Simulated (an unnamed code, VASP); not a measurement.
Two plane-wave programs on I

```xyz
1
Lattice="2.5383 -3.7066 0.0000 2.5383 3.7066 0.0000 -1.6209 0.0000 2.3811" Properties=species:S:1:pos:R:3 pbc="T T T"
I     1.7279    0.0000    1.1905
```

Alike in both runs: task relaxation of cell and atoms; functional PBEsol; dispersion D3(BJ); k mesh 7 × 7 × 11; occupations fermi-dirac, width 0.05 eV; no spin polarisation.

|  | VASP | unnamed code |
| --- | --- | --- |
| version | VASP 6.6.1 | unnamed code |
| potentials or method | VASP PAW PBE potentials, release 64 (I) | unnamed-code PAW |
| plane-wave cutoff (eV) | 600 | 420 |
| valence electrons in the cell | 7 | 17 |

|  | VASP | unnamed code | unnamed code less VASP |
| --- | --- | --- | --- |
| gap on the k mesh at the Fermi level, each at its own relaxed structure (eV) | none | none | - |
| relaxed volume (Å³/atom) | 34.40 | 34.34 | -0.062 |
| relaxed cell length with the largest relative difference (Å) | 4.132 | 4.124 | -0.0080 |

VASP's potentials were made for PBE, not for PBEsol. A gap of «none» marks a metal or a gap that the smearing closes. VASP's potentials hold 7 valence electrons a cell and the unnamed code's 17, so a difference there can come from the potentials and not from the codes.

Neither program's run includes spin-orbit coupling. Noted on VASP's run: the volume moved by over 15 %. Noted on the unnamed code's run: the volume moved by over 15 %; the plane-wave basis is chosen anew once the cell has moved, so the energies of steps on either side of that aren't comparable.

Run times:

|  | VASP | unnamed code |
| --- | --- | --- |
| wall time | not given | 32 s |
| run on | 1 core | 2 threads |
| processor | Intel Xeon 8259CL | Arm Neoverse V2 |
| launch command | `mpirun -np 1 vasp_std > vasp.out` | `dft run input.yaml --threads 2 --pin off --max-ram 5632MiB --backend cpu --events-out ev --progress --plain --runs-dir out` |

Each run was timed once on a shared host, so it is rough. The unnamed code's time covers its whole relaxation, of 14 steps. The unnamed code was a development build. These times show the scale of the cost.
